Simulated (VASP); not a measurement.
NiO: relaxation of cell and atoms with PBE

The system is NiO.

```
CELL_PARAMETERS angstrom
0.00000 3.32384 2.25703
1.76182 0.00000 2.25703
1.76182 3.32384 0.00000
ATOMIC_POSITIONS crystal
Ni 0.75268 0.75268 0.24732
O 0.34312 0.34312 0.65688
```

The cell was generated, and may not be a known phase.

```json
{"Program": "VASP 6.6.1", "Task": "relaxation of cell and atoms", "Functional": "PBE", "Potentials or basis": "VASP PAW PBE potentials, release 64 (Ni, O)", "Cutoff": "600 eV", "k mesh": "22 × 22 × 22", "Occupations": "gaussian, width 0.1 eV", "Spin": "no spin polarisation", "Dipole correction": "no", "Further INCAR settings": "ALGO = Normal; EDIFF = 1e-06; IBRION = 2; EDIFFG = -0.01; NSW = 100; ISIF = 3"}
```

- Relaxed volume: 13.16 Å³/atom
- Relaxed cell: a = 4.004 Å, b = 2.857 Å, c = 3.758 Å, α = 73.06°, β = 43.05°, γ = 63.89°
- Space group after relaxing (to 0.1 Å): Fmm2 (No. 42)
- Energy gained by relaxing: 0.4 meV/atom
- Ionic steps: 7
- Pressure after relaxing: 0.0 GPa
- Largest force after relaxing: 0.007 eV/Å
- Band gap on the k mesh: zero (bands 8 and 9 overlap by 1.01 eV)

Forces in eV/Å, atoms in the order of the input:
```
Ni   0.000  0.000  0.007
O    0.000  0.000 -0.007
```

Stress tensor (GPa, compression positive):
```
-0.02  0.00  0.00
 0.00 -0.09  0.00
 0.00  0.00  0.03
```

The path:
```csv
step,energy change (eV),largest force (eV/Å),pressure (GPa),volume (Å³)
1,0.0000,0.0795,0.38,26.43
2,-0.0001,0.0270,-0.92,26.55
3,-0.0004,0.0228,-0.33,26.50
4,-0.0006,0.0012,-0.17,26.43
5,-0.0007,0.0258,-0.02,26.35
6,-0.0008,0.0274,-0.07,26.31
7,-0.0008,0.0066,-0.03,26.33
```

Final structure:
```xyz
2
Lattice="0.0000 3.3161 2.2440 1.7690 0.0000 2.2440 1.7690 3.3161 0.0000" Properties=species:S:1:pos:R:3 pbc="T T T"
Ni    1.7690    3.3161    3.3840
O     1.7690    3.3161    1.5339
```

Levels at points of the mesh, in eV from the Fermi level:
```tsv
k point	band 4	band 5	band 6	band 7	band 8	band 9	band 10	band 11	band 12
(0.00, 0.00, 0.00)	-3.64	-1.98	-1.38	-0.96	-0.63	0.29	2.18	12.15	12.97
(0.50, 0.00, 0.00)	-4.77	-1.35	-1.10	-0.67	0.15	0.74	5.38	8.22	10.53
(0.50, 0.50, 0.00)	-3.49	-1.81	-1.13	-1.12	-0.90	-0.80	6.23	9.47	12.04
(0.50, 0.00, 0.50)	-5.10	-1.25	-0.96	-0.81	-0.69	0.32	5.14	5.15	14.78
(0.00, 0.50, 0.50)	-3.98	-1.56	-1.14	-1.03	-1.01	-0.64	7.17	8.23	10.79
```

Wall time 15 min on 1 thread of Intel(R) Xeon(R) 6975P-C (Granite Rapids), with other jobs on the host, peak memory 0.77 GiB.

Caveat: the run has no spin polarisation; semilocal functionals often make such compounds metallic where correlation or magnetic order opens a gap, which also shifts bond lengths. Spin polarisation is off, so any magnetic state and its effect on volume and gap are missing.
